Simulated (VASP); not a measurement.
Wanted: the native input for a VASP 6.6.1 run.

```
Task                   : single point
Functional             : PBE
Potentials or basis    : VASP PAW PBE potentials, release 64 (Ta_pv, N)
Cutoff                 : 520 eV
k mesh                 : 15 × 15 × 8
Occupations            : gaussian, width 0.1 eV
Spin                   : no spin polarisation
Dipole correction      : no
Further INCAR settings : ALGO = Fast; EDIFF = 1e-07; NBANDS = 20
```

The structure of Ta2N lies in POSCAR:

```
Ta2N
1.0
    3.1024348310      0.0000000000      0.0000000000
   -1.5512174155      2.6867873773      0.0000000000
    0.0000000000      0.0000000000      4.8783036104
Ta N
2 1
Direct
    0.3333333333      0.6666666667      0.2549036389
    0.6666666667      0.3333333333      0.7450963611
    0.0000000000      0.0000000000      0.0000000000
```

One way to write it, as run:

INCAR

```
SYSTEM = Ta2N
PREC = Accurate
ENCUT = 520
EDIFF = 1E-7
ISMEAR = 0
SIGMA = 0.1
LREAL = .FALSE.
LASPH = .TRUE.
NELM = 100
ALGO = Fast
ISIF = 2
LWAVE = .FALSE.
LCHARG = .FALSE.
GGA = PE
NBANDS = 20
```

KPOINTS

```
regular mesh
0
G
  15 15 8
  0 0 0
```

Potentials or basis: VASP PAW PBE potentials, release 64 (Ta_pv, N).

Run with:

```sh
$ cat potpaw_PBE.64/Ta_pv/POTCAR potpaw_PBE.64/N/POTCAR > POTCAR
$ mpirun -np 1 vasp_std > vasp.out
```

It gave:

- Pressure: 0.4 GPa
- Largest force: 0.039 eV/Å
- Band gap on the k mesh: zero (an odd number of electrons rules out a gap without spin polarisation)

Caveat: spin-orbit coupling is left out, which moves the levels of the heavy elements.

Run time: 62 s on 1 thread of Intel(R) Xeon(R) 6975P-C (Granite Rapids) (shared host), peak memory 0.26 GiB.
